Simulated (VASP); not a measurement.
# HgTe (P3_221) in VASP: relaxation of cell and atoms with PBE+D3(BJ)

Aim: the relaxation of cell and atoms of HgTe with PBE+D3(BJ).

Everything below comes from runs of VASP 6.6.1. Logs are shortened: lines on timing, memory, paths and dates and some standing lists are left out, and cuts for length are marked.

## (1) The cell of the first run

The structure is trigonal, space group P3_221 (No. 154). The conventional cell has a = 4.530 Å, b = 4.530 Å, c = 10.267 Å, α = 90.00°, β = 90.00°, γ = 120.00°. Hg (site symmetry 2) has 6 Te at 2.76 to 3.63 Å within 3.7 Å. Within 3.7 Å of Te (site symmetry 2) lie 6 Hg at 2.76 to 3.63 Å.

## (2) Relaxation of cell and atoms, PBE+D3(BJ)

INCAR reads:

```
SYSTEM = HgTe
PREC     = Accurate       ! precision mode
ENCUT    = 600            ! plane-wave cutoff, eV
EDIFF    = 1E-6           ! SCF threshold, eV
ISMEAR   = 0              ! smearing method
SIGMA    = 0.02           ! smearing width, eV
LREAL    = .False.        ! projectors in reciprocal space
LASPH    = .True.         ! aspherical terms in the spheres
NELM     = 80             ! most SCF steps
ALGO     = Normal         ! electronic algorithm
ISIF     = 3              ! what is computed and relaxed
LWAVE    = .False.        ! write WAVECAR
LCHARG   = .False.        ! write CHGCAR
GGA      = PE             ! functional
IVDW     = 12             ! dispersion correction
IBRION   = 2              ! ionic algorithm
NSW      = 80             ! ionic steps
EDIFFG   = -0.01          ! ionic threshold
```

KPOINTS reads:

```
regular mesh
0
Gamma
  12 12 4
  0 0 0
```

POSCAR reads:

```
HgTe
1.0
    4.5304157813      0.0000000000      0.0000000000
   -2.2652078906      3.9234551563      0.0000000000
    0.0000000000      0.0000000000     10.2670517903
Hg Te
3 3
Direct
    0.6446034335      0.6446034335      0.0000000000
    0.3553965665      0.0000000000      0.6666666667
    0.0000000000      0.3553965665      0.3333333333
    0.5427887924      0.5427887924      0.5000000000
    0.4572112076      0.0000000000      0.1666666667
    0.0000000000      0.4572112076      0.8333333333
```

Potentials or basis: VASP PAW PBE potentials, release 64 (Hg, Te).

Command:

```console
> cat potpaw_PBE.64/Hg/POTCAR potpaw_PBE.64/Te/POTCAR > POTCAR
> mpirun -np 1 vasp_std > vasp.out
```

OUTCAR:

```text
SYSTEM = HgTe
   PREC = Accurate
   ENCUT = 600
   EDIFF = 1E-6
   ISMEAR = 0
   LREAL = .False.
   LASPH = .True.
   NELM = 80
   ISIF = 3
   GGA = PE
   IVDW = 12
   IBRION = 2
   NSW = 80
   EDIFFG = -0.01
 IVDW          = 12

 ion  position               nearest neighbor table
   1  0.645  0.645  0.000-   5 2.76   6 2.76   5 3.11   6 3.11   6 3.63   5 3.63
   2  0.355  0.000  0.667-   6 2.76   4 2.76   6 3.11   4 3.11   6 3.63   4 3.63
   3  0.000  0.355  0.333-   5 2.76   4 2.76   5 3.11   4 3.11   5 3.63   4 3.63
   4  0.543  0.543  0.500-   2 2.76   3 2.76   2 3.11   3 3.11   3 3.63   2 3.63
   5  0.457  0.000  0.167-   3 2.76   1 2.76   3 3.11   1 3.11   3 3.63   1 3.63
   6  0.000  0.457  0.833-   2 2.76   1 2.76   2 3.11   1 3.11   2 3.63   1 3.63

  LATTYP: Found a hexagonal cell.
 ALAT       =     4.5304157813
 C/A-ratio  =     2.2662493435

  Lattice vectors:

 A1 = (   4.5304157813,   0.0000000000,   0.0000000000)
 A2 = (  -2.2652078906,   3.9234551563,   0.0000000000)
 A3 = (   0.0000000000,   0.0000000000,  10.2670517903)

Analysis of symmetry for initial positions (statically):
=====================================================================
 Subroutine PRICEL returns:
 Original cell was already a primitive cell.

 Routine SETGRP: Setting up the symmetry group for a
 hexagonal supercell.

 Subroutine GETGRP returns: Found  6 space group operations
 (whereof  2 operations were pure point group operations)
 out of a pool of 24 trial point group operations.

The static configuration has the point symmetry C_2 .
 The point group associated with its full space group is D_3 .

Analysis of symmetry for dynamics (positions and initial velocities):
=====================================================================
 Subroutine PRICEL returns:
 Original cell was already a primitive cell.

 Routine SETGRP: Setting up the symmetry group for a
 hexagonal supercell.

 Subroutine GETGRP returns: Found  6 space group operations
 (whereof  2 operations were pure point group operations)
 out of a pool of 24 trial point group operations.

The dynamic configuration has the point symmetry C_2 .
 The point group associated with its full space group is D_3 .

 Subroutine INISYM returns: Found  6 space group operations
 (whereof  2 operations are pure point group operations),
 and found     1 'primitive' translations

----------------------------------------------------------------------------------------

                                     Primitive cell

  volume of cell :     182.4956

  direct lattice vectors                    reciprocal lattice vectors
     4.530415781  0.000000000  0.000000000     0.220730292  0.127438694  0.000000000
    -2.265207891  3.923455156  0.000000000     0.000000000  0.254877387  0.000000000
     0.000000000  0.000000000 10.267051790     0.000000000  0.000000000  0.097398944

  length of vectors
     4.530415781  4.530415781 10.267051790     0.254877387  0.254877387  0.097398944

  position of ions in fractional coordinates (direct lattice)
     0.644603434  0.644603434  0.000000000
     0.355396566  0.000000000  0.666666667
     0.000000000  0.355396566  0.333333333
     0.542788792  0.542788792  0.500000000
     0.457211208  0.000000000  0.166666667
     0.000000000  0.457211208  0.833333333

  ion indices of the primitive-cell ions
   primitive index   ion index
                 1           1
                 2           2
                 3           3
                 4           4
                 5           5
                 6           6

----------------------------------------------------------------------------------------

 KPOINTS: regular mesh

Automatic generation of k-mesh.
 Grid dimensions read from file:
 generate k-points for:   12   12    4

 Generating k-lattice:

  Cartesian coordinates                     Fractional coordinates (reciprocal lattice)
     0.018394191  0.010619891  0.000000000     0.083333333  0.000000000  0.000000000
     0.000000000  0.021239782  0.000000000     0.000000000  0.083333333  0.000000000
     0.000000000  0.000000000  0.024349736     0.000000000  0.000000000  0.250000000

  Length of vectors
     0.021239782  0.021239782  0.024349736

  Shift w.r.t. Gamma in fractional coordinates (k-lattice)
     0.000000000  0.000000000  0.000000000

 Subroutine IBZKPT returns following result:
 ===========================================

 Found     69 irreducible k-points:

 Following reciprocal coordinates:
            Coordinates               Weight
  0.000000  0.000000  0.000000      1.000000
  0.083333  0.000000  0.000000      6.000000
  0.166667  0.000000  0.000000      6.000000
  0.250000  0.000000  0.000000      6.000000
  0.333333  0.000000  0.000000      6.000000
  0.416667  0.000000  0.000000      6.000000
[... 16 lines left out ...]
  0.166667  0.000000  0.250000      6.000000
  0.000000  0.166667  0.250000      6.000000
 [... further k-points ...]
   k-points           NKPTS =     69   k-points in BZ     NKDIM =     69   number of bands    NBANDS=     32
   number of dos      NEDOS =    301   number of ions     NIONS =      6
   total plane-waves  NPLWV = 108864
   dimension x,y,z NGX =    36 NGY =   36 NGZ =   84
   dimension x,y,z NGXF=    72 NGYF=   72 NGZF=  168
   ions per type =               3   3
   NGX,Y,Z   is equivalent  to a cutoff of  13.21, 13.21, 13.60 a.u.
   NGXF,Y,Z  is equivalent  to a cutoff of  26.42, 26.42, 27.20 a.u.
 SYSTEM =  HgTe
   PREC   = accura    normal or accurate (medium, high low for compatibility)
   ISTART =      0    job   : 0-new  1-cont  2-samecut
   ICHARG =      2    charge: 1-file 2-atom 10-const
   ISPIN  =      1    spin polarized calculation?
   LNONCOLLINEAR =      F non collinear calculations
   LSORBIT =      F    spin-orbit coupling
   LASPH  =      T    aspherical Exc in radial PAW
   ENCUT  =  600.0 eV  44.10 Ry    6.64 a.u.   9.05  9.05 20.51*2*pi/ulx,y,z
   NELM   =     80;   NELMIN=  2; NELMDL= -5     # of ELM steps
   EDIFF  = 0.1E-05   stopping-criterion for ELM
   LREAL  =      F    real-space projection
   EDIFFG = -.1E-01   stopping-criterion for IOM
   NSW    =     80    number of steps for IOM
   IBRION =      2    ionic relax: 0-MD 1-quasi-New 2-CG
   NFREE  =      1    steps in history (QN), initial steepest desc. (CG)
   ISIF   =      3    stress and relaxation
   ISYM   =      2    0-nonsym 1-usesym 2-fastsym
   POTIM  = 0.5000    time-step for ionic-motion
   TEBEG  =    0.0;   TEEND  =   0.0 temperature during run
   PSTRESS=    0.0 pullay stress
   NELECT =      54.0000    total number of electrons
   NUPDOWN=      -1.0000    fix difference up-down
   EMIN   =  10.00;   EMAX   =-10.00  energy-range for DOS
   EFERMI =   0.00;   METHOD = LEGACY
   ISMEAR =     0;   SIGMA  =   0.02  broadening in eV -4-tet -1-fermi 0-gaus
   EFERMI_NEDOS =   21; number of points for ismear=-14 and -15
   IALGO  =     38    algorithm
   IMIX   =      4    mixing-type and parameters
     AMIX     =   0.40;   BMIX     =  1.00
     AMIX_MAG =   1.60;   BMIX_MAG =  1.00
  volume/ion in A,a.u.               =      30.42       205.26
  Fermi-wavevector in a.u.,A,eV,Ry     =   1.090909  2.061519 16.192059  1.190083
  Thomas-Fermi vector in A             =   2.227143
   LORBIT       =      0    0 simple, 1 ext, 2 COOP (PROOUT), +10 PAW based schemes
   GGA     = PE    functional components
   LHFCALC =     F    Hartree Fock is set to
   AEXX    =    0.0000 exact exchange contribution
   IVDW    =    12    specifies the selected vdW correction
   LEPSILON=     F    determine dielectric tensor
   LRPA    =     F    only Hartree local field effects (RPA)
 conjugate gradient relaxation of ions
 non-spin polarized calculation
 Gauss-broadening in eV      SIGMA  =   0.02
  energy-cutoff  :      600.00
  volume of cell :      182.50
 maximum number of plane-waves:      6144
   NGX = 19   NGY = 19   NGZ = 41

--------------------------------------- Ionic step        1  -------------------------------------------

 number of electron      53.9999998 magnetization

 Free energy of the ion-electron system (eV)
  ---------------------------------------------------
  ext. energy  EPLUGINS =         0.00000000
  ---------------------------------------------------
  free energy    TOTEN  =       -10.48690758 eV

  energy without entropy =      -10.48690758  energy(sigma->0) =      -10.48690758

------------------------ aborting loop because EDIFF is reached ----------------------------------------

 Edisp (eV)   -2.46404

 E8    (eV) :    -1.1305

  FORCE on cell =-STRESS in cart. coord.  units (eV):
  Direction    XX          YY          ZZ          XY          YZ          ZX
  --------------------------------------------------------------------------------------
  -------------------------------------------------------------------------------------
  Total      -0.00849    -0.00849    -0.06366    -0.00000     0.00000    -0.00000
  in kB      -0.07457    -0.07457    -0.55888    -0.00000     0.00000    -0.00000
  external pressure =       -0.24 kB  Pullay stress =        0.00 kB
[... 109 lines left out ...]
  FREE ENERGIE OF THE ION-ELECTRON SYSTEM (eV)
  ---------------------------------------------------
  free  energy   TOTEN  =       -12.9513310719 eV

  energy  without entropy=      -12.9513310719  energy(sigma->0) =      -12.95133107

[... ionic steps 4 to 8 ...]

--------------------------------------- Ionic step        9  -------------------------------------------

 number of electron      53.9999999 magnetization

------------------------ aborting loop because EDIFF is reached ----------------------------------------

 Edisp (eV)   -2.47285

 E8    (eV) :    -1.1345
[... 77 lines left out ...]
  energy  without entropy=      -12.9515575520  energy(sigma->0) =      -12.95155755

--------------------------------------- Ionic step       11  -------------------------------------------

 number of electron      53.9999999 magnetization

 Free energy of the ion-electron system (eV)
  ---------------------------------------------------
  ext. energy  EPLUGINS =         0.00000000
  ---------------------------------------------------
  free energy    TOTEN  =       -10.47983703 eV

  energy without entropy =      -10.47983703  energy(sigma->0) =      -10.47983703

 E-fermi :   4.0477     XC(G=0):  -9.4779

 val. band max:        3.9468288347   @ k =   0.0000   0.0000   0.5000
 cond. band min:       4.3184820198   @ k =   0.0000   0.0000   0.0000
 fundamental gap:      0.3716531851
 Fermi energy:         4.0477373981

 k-point     1 :       0.0000    0.0000    0.0000
  band No.  band energies     occupation
      1      -8.1809      2.00000
      2      -7.2918      2.00000
      3      -7.2918      2.00000
      4      -3.4145      2.00000
      5      -3.4145      2.00000
      6      -3.1923      2.00000
[... 829 lines left out ...]
     31       7.1157      0.00000
     32       7.9139      0.00000

 [... further k-points ...]

------------------------ aborting loop because EDIFF is reached ----------------------------------------

 Edisp (eV)   -2.47176

 E8    (eV) :    -1.1340

  FORCE on cell =-STRESS in cart. coord.  units (eV):
  Direction    XX          YY          ZZ          XY          YZ          ZX
  --------------------------------------------------------------------------------------
  -------------------------------------------------------------------------------------
  Total      -0.02602    -0.02602     0.02747    -0.00000    -0.00000    -0.00000
  in kB      -0.22913    -0.22913     0.24185    -0.00000    -0.00000    -0.00000
  external pressure =       -0.07 kB  Pullay stress =        0.00 kB
[... 21 lines left out ...]
  FREE ENERGIE OF THE ION-ELECTRON SYSTEM (eV)
  ---------------------------------------------------
  free  energy   TOTEN  =       -12.9515945748 eV

  energy  without entropy=      -12.9515945748  energy(sigma->0) =      -12.95159457

 reached required accuracy - stopping structural energy minimisation
```

It took 14 min on 1 thread of Intel Xeon 6975P-C (Granite Rapids), shared host; peak memory 0.63 GiB.

Results:

| Property | Result |
| --- | --- |
| Free energy | -12.9516 eV |
| Relaxed volume | 30.33 Å³/atom |
| Relaxed cell | a = 4.531 Å, b = 4.531 Å, c = 10.236 Å, α = 90.00°, β = 90.00°, γ = 120.00° |
| Space group after relaxing (to 0.1 Å) | P3_221 (No. 154) |
| Energy gained by relaxing | 0.1 meV/atom |
| Ionic steps | 11 |
| Pressure after relaxing | 0.0 GPa |
| Largest force after relaxing | 0.010 eV/Å |
| Band gap on the k mesh | 0.37 eV (least direct gap 0.59 eV) |
| Dispersion energy per atom | -0.412 eV |

Forces on the atoms (eV/Å):
```
Hg   0.005  0.008  0.000
Hg  -0.010  0.000  0.000
Hg   0.005 -0.008  0.000
Te  -0.002 -0.004  0.000
Te   0.005  0.000  0.000
Te  -0.002  0.004  0.000
```

Step by step:
```tsv
step	energy change (eV)	largest force (eV/Å)	pressure (GPa)	volume (Å³)
1	0.0000	0.0205	-0.02	182.50
2	-0.0001	0.0194	-0.01	182.38
3	-0.0004	0.0168	0.04	182.02
4	-0.0002	0.0126	0.17	181.31
5	-0.0004	0.0153	0.11	181.74
6	-0.0005	0.0123	0.08	181.76
7	-0.0006	0.0110	0.05	181.82
8	-0.0005	0.0152	-0.03	181.94
9	-0.0006	0.0097	0.02	181.87
10	-0.0006	0.0097	0.02	181.89
11	-0.0006	0.0097	-0.01	181.95
```

Final structure:
```xyz
6
Lattice="4.5306 0.0000 0.0000 -2.2653 3.9236 0.0000 0.0000 0.0000 10.2357" Properties=species:S:1:pos:R:3 pbc="T T T"
Hg    1.4647    2.5370    0.0000
Hg    1.6011    0.0000    6.8238
Hg   -0.8006    1.3866    3.4119
Te    1.2344    2.1380    5.1178
Te    2.0618    0.0000    1.7059
Te   -1.0309    1.7856    8.5297
```

Caveat: spin-orbit coupling is left out, which moves the levels of the heavy elements.
